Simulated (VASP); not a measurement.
Set up this calculation in VASP 6.6.1, as the native input.

* Task: single point
* Functional: PBE
* Potentials or basis: VASP PAW PBE potentials, release 64 (Nb_sv)
* Cutoff: 500 eV
* k mesh: 8 × 8 × 8
* Occupations: gaussian, width 0.05 eV
* Spin: no spin polarisation
* Dipole correction: no
* Further INCAR settings: ALGO = Normal; EDIFF = 1e-06; NBANDS = 12

The structure of Nb lies in POSCAR:

```
Nb
1.0
   -1.6576404705      1.6576404705      1.6576404705
    1.6576404705     -1.6576404705      1.6576404705
    1.6576404705      1.6576404705     -1.6576404705
Nb
1
Direct
    0.0000000000      0.0000000000      0.0000000000
```

One way to write it, as run:

INCAR

```
SYSTEM = Nb
PREC = Accurate
ENCUT = 500
EDIFF = 1E-6
ISMEAR = 0
SIGMA = 0.05
LREAL = .FALSE.
LASPH = .TRUE.
NELM = 120
ALGO = Normal
ISIF = 2
LWAVE = .FALSE.
LCHARG = .FALSE.
GGA = PE
NBANDS = 12
GGA_COMPAT = .FALSE.
```

KPOINTS

```
regular mesh
0
G
  8 8 8
  0 0 0
```

Potentials or basis: VASP PAW PBE potentials, release 64 (Nb_sv).

Run with:

```bash
$ cat potpaw_PBE.64/Nb_sv/POTCAR > POTCAR
$ mpirun -np 1 vasp_std > vasp.out
```

Results of the run:

```yaml
Pressure: -0.7 GPa
Band_gap_on_the_k_mesh: zero (an odd number of electrons rules out a gap without spin polarisation)
```

Wall time 6.6 s on 1 thread of Intel Xeon 8481C, with other jobs on the host, peak memory 0.13 GiB.
